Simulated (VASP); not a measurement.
# LiC4 (Cmmm) in VASP: notebook

Runs on LiC4. Level: PBE. Tasks: single point.

Everything below comes from runs of VASP 6.6.1. Logs are shortened: lines on timing, memory, paths and dates and some standing lists are left out, and cuts for length are marked.

### Step 1. The cell of the first run

Symmetry: Cmmm, No. 65, orthorhombic system. The conventional cell has a = 5.980 Å, b = 6.284 Å, c = 2.379 Å, α = 90.00°, β = 90.00°, γ = 90.00°. Li (site symmetry mmm) has 10 C at 2.33 to 3.09 Å and 2 Li at 2.38 Å within 3.1 Å. C (site symmetry m2m) has 5 C at 1.58 to 1.74 Å within 2.1 Å. Within 2.4 Å of C (site symmetry 2mm) lie 7 C at 1.74 to 2.38 Å and 2 Li at 2.33 Å.

### Step 2. Single point, PBE

INCAR

```
SYSTEM = LiC4
PREC = Accurate ; ENCUT = 750
EDIFF = 1E-6 ; ISMEAR = 0
SIGMA = 0.1 ; LREAL = .FALSE.
LASPH = .TRUE. ; NELM = 120
ALGO = Normal ; ISIF = 2
LWAVE = .FALSE. ; LCHARG = .TRUE.
GGA = PE ; LELF = .TRUE.
LVHAR = .TRUE. ; NBANDS = 18
GGA_COMPAT = .FALSE.
```

KPOINTS

```
Automatic mesh
0
G
  10 10 16
  0 0 0
```

POSCAR

```
LiC4
1.0
    2.9899472652     -3.1419986465      0.0000000000
    2.9899472652      3.1419986465      0.0000000000
    0.0000000000      0.0000000000      2.3791806887
Li C
1 4
Direct
    0.0000000000      0.0000000000      0.0000000000
    0.6257054087      0.3742945913      0.0000000000
    0.3742945913      0.6257054087      0.0000000000
    0.6653385634      0.6653385634      0.5000000000
    0.3346614366      0.3346614366      0.5000000000
```

Potentials or basis: VASP PAW PBE potentials, release 64 (Li_sv, C).

Command:

```sh
> cat potpaw_PBE.64/Li_sv/POTCAR potpaw_PBE.64/C/POTCAR > POTCAR
> mpirun -np 1 vasp_std > vasp.out
```

OUTCAR:

```text
SYSTEM = LiC4
   PREC = Accurate
   ENCUT = 750
   EDIFF = 1E-6
   ISMEAR = 0
   LREAL = .FALSE.
   LASPH = .TRUE.
   NELM = 120
   ISIF = 2
   GGA = PE

 ion  position               nearest neighbor table
   1  0.000  0.000  0.000-   4 2.33   5 2.33   4 2.33   5 2.33
   2  0.626  0.374  0.000-   3 1.58   4 1.74   5 1.74   4 1.74   5 1.74
   3  0.374  0.626  0.000-   2 1.58   4 1.74   5 1.74   4 1.74   5 1.74
   4  0.665  0.665  0.500-   2 1.74   3 1.74   2 1.74   3 1.74   5 1.98   1 2.33   1 2.33
   5  0.335  0.335  0.500-   2 1.74   3 1.74   2 1.74   3 1.74   4 1.98   1 2.33   1 2.33

  LATTYP: Found a base centered orthorhombic cell.
 ALAT       =     5.9798945304
 B/A-ratio  =     1.0508542017
 C/A-ratio  =     0.3978633196

  Lattice vectors:

 A1 = (   2.9899472652,  -3.1419986465,   0.0000000000)
 A2 = (   2.9899472652,   3.1419986465,   0.0000000000)
 A3 = (   0.0000000000,   0.0000000000,   2.3791806887)

Analysis of symmetry for initial positions (statically):
=====================================================================
 Subroutine PRICEL returns:
 Original cell was already a primitive cell.

 Routine SETGRP: Setting up the symmetry group for a
 base centered orthorhombic supercell.

 Subroutine GETGRP returns: Found  8 space group operations
 (whereof  8 operations were pure point group operations)
 out of a pool of  8 trial point group operations.

The static configuration has the point symmetry D_2h.

Analysis of symmetry for dynamics (positions and initial velocities):
=====================================================================
 Subroutine PRICEL returns:
 Original cell was already a primitive cell.

 Routine SETGRP: Setting up the symmetry group for a
 base centered orthorhombic supercell.

 Subroutine GETGRP returns: Found  8 space group operations
 (whereof  8 operations were pure point group operations)
 out of a pool of  8 trial point group operations.

The dynamic configuration has the point symmetry D_2h.

 Subroutine INISYM returns: Found  8 space group operations
 (whereof  8 operations are pure point group operations),
 and found     1 'primitive' translations

----------------------------------------------------------------------------------------

                                     Primitive cell

  volume of cell :      44.7020

  direct lattice vectors                    reciprocal lattice vectors
     2.989947265 -3.141998646  0.000000000     0.167227030 -0.159134378  0.000000000
     2.989947265  3.141998646  0.000000000     0.167227030  0.159134378  0.000000000
     0.000000000  0.000000000  2.379180689     0.000000000  0.000000000  0.420312759
[... 96 lines left out ...]
   ISIF   =      2    stress and relaxation
   ISYM   =      2    0-nonsym 1-usesym 2-fastsym
   POTIM  = 0.5000    time-step for ionic-motion
   TEBEG  =    0.0;   TEEND  =   0.0 temperature during run
   PSTRESS=    0.0 pullay stress
   NELECT =      19.0000    total number of electrons
   NUPDOWN=      -1.0000    fix difference up-down
   EMIN   =  10.00;   EMAX   =-10.00  energy-range for DOS
   EFERMI =   0.00;   METHOD = LEGACY
   ISMEAR =     0;   SIGMA  =   0.10  broadening in eV -4-tet -1-fermi 0-gaus
   EFERMI_NEDOS =   21; number of points for ismear=-14 and -15
   IALGO  =     38    algorithm
   IMIX   =      4    mixing-type and parameters
     AMIX     =   0.40;   BMIX     =  1.00
     AMIX_MAG =   1.60;   BMIX_MAG =  1.00
  volume/ion in A,a.u.               =       8.94        60.33
  Fermi-wavevector in a.u.,A,eV,Ry     =   1.230884  2.326033 20.613845  1.515075
  Thomas-Fermi vector in A             =   2.365715
   LORBIT       =      0    0 simple, 1 ext, 2 COOP (PROOUT), +10 PAW based schemes
   GGA     = PE    functional components
   LHFCALC =     F    Hartree Fock is set to
   AEXX    =    0.0000 exact exchange contribution
   IVDW    =     0    specifies the selected vdW correction
   LEPSILON=     F    determine dielectric tensor
   LRPA    =     F    only Hartree local field effects (RPA)
 non-spin polarized calculation
 Gauss-broadening in eV      SIGMA  =   0.10
  energy-cutoff  :      750.00
  volume of cell :       44.70
 maximum number of plane-waves:      2112
   NGX = 19   NGY = 19   NGZ = 11

 number of electron      19.0000003 magnetization

 Free energy of the ion-electron system (eV)
  ---------------------------------------------------
  ext. energy  EPLUGINS =         0.00000000
  ---------------------------------------------------
  free energy    TOTEN  =       -27.87558017 eV

  energy without entropy =      -27.87304543  energy(sigma->0) =      -27.87431280

 E-fermi :   4.6088     XC(G=0): -10.4477

 val. band max:        4.5684760035   @ k =   0.4000   0.3000   0.4375
 cond. band min:       4.6096666462   @ k =   0.2000   0.1000   0.5000
 fundamental gap:      0.0411906427
 Fermi energy:         4.6087870287

 k-point     1 :       0.0000    0.0000    0.0000
  band No.  band energies     occupation
      1     -41.1496      2.00000
      2     -17.2857      2.00000
      3      -7.9611      2.00000
      4      -5.9085      2.00000
      5      -2.6084      2.00000
      6      -0.9839      2.00000
[... 481 lines left out ...]
      5      -1.1186      2.00000
      6      -0.0030      2.00000
[... 10 lines left out ...]
     17      13.9496      0.00000
     18      14.4265      0.00000

 [... further k-points ...]

------------------------ aborting loop because EDIFF is reached ----------------------------------------

  FORCE on cell =-STRESS in cart. coord.  units (eV):
  Direction    XX          YY          ZZ          XY          YZ          ZX
  --------------------------------------------------------------------------------------
  -------------------------------------------------------------------------------------
  Total       -0.0038444      0.0182072      0.0170025      0.0000000      0.0000000      0.0000000
  in kB       -0.1377876      0.6525691      0.6093921      0.0000000      0.0000000      0.0000000
  external PRESSURE =       0.3747246 kB  Pullay stress =       0.0000000 kB

 VOLUME and BASIS-vectors are now :
 -----------------------------------------------------------------------------
  energy-cutoff  :      750.00
  volume of cell :       44.70
      direct lattice vectors                 reciprocal lattice vectors
     2.989947265 -3.141998646  0.000000000     0.167227030 -0.159134378  0.000000000
     2.989947265  3.141998646  0.000000000     0.167227030  0.159134378  0.000000000
     0.000000000  0.000000000  2.379180689     0.000000000  0.000000000  0.420312759

 POSITION                                       TOTAL-FORCE (eV/Angst)
 -----------------------------------------------------------------------------------
      0.00000      0.00000      0.00000         0.000000      0.000000     -0.000000
      2.98995     -0.78993      0.00000         0.000000     -0.062005     -0.000000
      2.98995      0.78993      0.00000         0.000000      0.062005      0.000000
      3.97865      0.00000      1.18959         0.039951      0.000000     -0.000000
      2.00124      0.00000      1.18959        -0.039951      0.000000     -0.000000
 -----------------------------------------------------------------------------------
    total drift:                                0.000000     -0.000000     -0.000000

  FREE ENERGIE OF THE ION-ELECTRON SYSTEM (eV)
  ---------------------------------------------------
  free  energy   TOTEN  =       -27.8755801726 eV

  energy  without entropy=      -27.8730454277  energy(sigma->0) =      -27.87431280
```

OSZICAR:

```text
N       E                     dE             d eps       ncg     rms          rms(c)
DAV:   1     0.683039744958E+02    0.68304E+02   -0.10274E+04 10044   0.128E+03
DAV:   2    -0.230357891102E+02   -0.91340E+02   -0.86641E+02 13450   0.223E+02
DAV:   3    -0.279802718138E+02   -0.49445E+01   -0.48896E+01 14062   0.448E+01
DAV:   4    -0.281885433912E+02   -0.20827E+00   -0.20771E+00 15500   0.833E+00
DAV:   5    -0.281915125226E+02   -0.29691E-02   -0.29684E-02 13626   0.992E-01    0.535E+00
DAV:   6    -0.279231945038E+02    0.26832E+00   -0.24895E-01 12396   0.291E+00    0.294E+00
DAV:   7    -0.278701977156E+02    0.52997E-01   -0.20135E-01 12602   0.260E+00    0.756E-01
DAV:   8    -0.278745721268E+02   -0.43744E-02   -0.18428E-02 14722   0.838E-01    0.314E-01
DAV:   9    -0.278754475715E+02   -0.87544E-03   -0.15292E-03 11394   0.268E-01    0.569E-02
DAV:  10    -0.278755645505E+02   -0.11698E-03   -0.18229E-04 13840   0.921E-02    0.227E-02
DAV:  11    -0.278755755611E+02   -0.11011E-04   -0.98254E-06 13948   0.231E-02    0.991E-03
DAV:  12    -0.278755800570E+02   -0.44959E-05   -0.65949E-06 11046   0.169E-02    0.158E-03
DAV:  13    -0.278755801726E+02   -0.11562E-06   -0.19660E-07  6860   0.332E-03
   1 F= -.27875580E+02 E0= -.27874313E+02  d E =-.253474E-02
```

stdout:

```text
POSCAR found type information on POSCAR LiC
 POSCAR found :  2 types and       5 ions
 scaLAPACK will be used
 LDA part: xc-table for (Slater+PW92), standard interpolation
 POSCAR, INCAR and KPOINTS ok, starting setup
 FFT: planning ... GRIDC
 FFT: planning ... GRID_SOFT
 FFT: planning ... GRID
 WAVECAR not read
 entering main loop
```

It took 8.3 min on 1 thread of Intel Xeon 8259CL, shared host; peak memory 0.4 GiB.

Results:

- Free energy: -27.8756 eV
- Pressure: 0.0 GPa
- Largest force: 0.062 eV/Å
- Band gap on the k mesh: zero (an odd number of electrons rules out a gap without spin polarisation)

Forces on the atoms (eV/Å):
```
Li   0.000  0.000  0.000
C    0.000 -0.062  0.000
C    0.000  0.062  0.000
C    0.040  0.000  0.000
C   -0.040  0.000  0.000
```

Stress tensor (GPa, compression positive):
```
-0.01  0.00  0.00
 0.00  0.07  0.00
 0.00  0.00  0.06
```

Caveat: an odd number of electrons without spin polarisation forces a metal; a magnetic or distorted state may lie lower.

### Step 3. Single point, PBE, collinear spin (atoms taken out)

INCAR

```
SYSTEM = LiC4
PREC = Accurate ; ENCUT = 750
EDIFF = 1E-6 ; ISMEAR = 0
SIGMA = 0.1 ; LREAL = .FALSE.
LASPH = .TRUE. ; NELM = 200
ALGO = Normal ; ISIF = 2
LWAVE = .FALSE. ; LCHARG = .FALSE.
ISPIN = 2 ; MAGMOM = 0 1 1 1 1
LORBIT = 11 ; GGA = PE
NBANDS = 22 ; GGA_COMPAT = .FALSE.
```

KPOINTS

```
regular mesh
0
G
  4 4 6
  0 0 0
```

POSCAR

```
LiC4
1.0
    3.7160365700     -3.7160365700      0.0000000000
    3.7160365700      3.7160365700      0.0000000000
    0.0000000000      0.0000000000      3.4159250600
Li C
1 4
Direct
    0.0000000000      0.0000000000      0.0000000000
    0.6950000000      0.3050000000      0.0000000000
    0.3050000000      0.6950000000      0.0000000000
    0.8050000000      0.8050000000      0.5000000000
    0.1950000000      0.1950000000      0.5000000000
```

Potentials or basis: VASP PAW PBE potentials, release 64 (Li_sv, C).

Command:

```sh
> cat potpaw_PBE.64/Li_sv/POTCAR potpaw_PBE.64/C/POTCAR > POTCAR
> mpirun -np 1 vasp_std > vasp.out
```

Run time: 11 min. Hardware: 1 thread of Intel Xeon 8259CL, shared host; peak memory 0.39 GiB.

Results (log left out):

- Free energy: -14.0716 eV
- Pressure: -14.2 GPa
- Largest force: 0.531 eV/Å
- Net moment: 0.00 μB per cell
- Valence electrons inside the program's atomic spheres: Li 2.10; C 1.93, 1.97 (each value once)

Forces in eV/Å, atoms in the order of the input:
```
Li   0.000  0.000  0.000
C    0.000  0.531  0.000
C    0.000 -0.531  0.000
C    0.188  0.000  0.000
C   -0.188  0.000  0.000
```

Stress tensor (GPa, compression positive):
```
-15.07   0.00   0.00
  0.00 -15.42   0.00
  0.00   0.00 -11.99
```

Levels at points of the mesh, in eV from the Fermi level:
Spin up:
| k point | band 7 | band 8 | band 9 | band 10 | band 11 | band 12 |
| --- | --- | --- | --- | --- | --- | --- |
| (0.00, 0.00, 0.00) | -1.65 | -0.66 | -0.35 | -0.03 | 0.84 | 1.26 |
| (0.50, 0.00, 0.00) | -1.54 | 0.05 | 0.10 | 0.35 | 0.76 | 0.95 |
| (0.50, 0.50, 0.00) | -0.48 | -0.36 | -0.35 | 0.59 | 0.77 | 0.95 |
| (0.00, 0.00, 0.50) | -1.09 | -0.91 | -0.47 | -0.16 | -0.11 | 0.07 |
| (0.50, 0.00, 0.50) | -1.45 | -1.38 | -1.03 | -0.50 | -0.18 | 0.55 |
| (0.50, 0.50, 0.50) | -2.07 | -2.04 | -1.71 | 0.96 | 1.04 | 1.04 |
Spin down:
```tsv
k point	band 7	band 8	band 9	band 10	band 11	band 12
(0.00, 0.00, 0.00)	-1.64	-0.65	-0.35	-0.03	0.84	1.26
(0.50, 0.00, 0.00)	-1.54	0.05	0.10	0.35	0.75	0.95
(0.50, 0.50, 0.00)	-0.48	-0.36	-0.34	0.59	0.78	0.96
(0.00, 0.00, 0.50)	-1.09	-0.91	-0.47	-0.16	-0.11	0.07
(0.50, 0.00, 0.50)	-1.45	-1.38	-1.03	-0.50	-0.18	0.55
(0.50, 0.50, 0.50)	-2.08	-2.04	-1.71	0.96	1.04	1.04
```

Caveat: the cell differs from its parent crystal (atoms taken out); the cell stands under tension.

The gap in the log of VASP goes by the Fermi energy; the results here count the filled bands.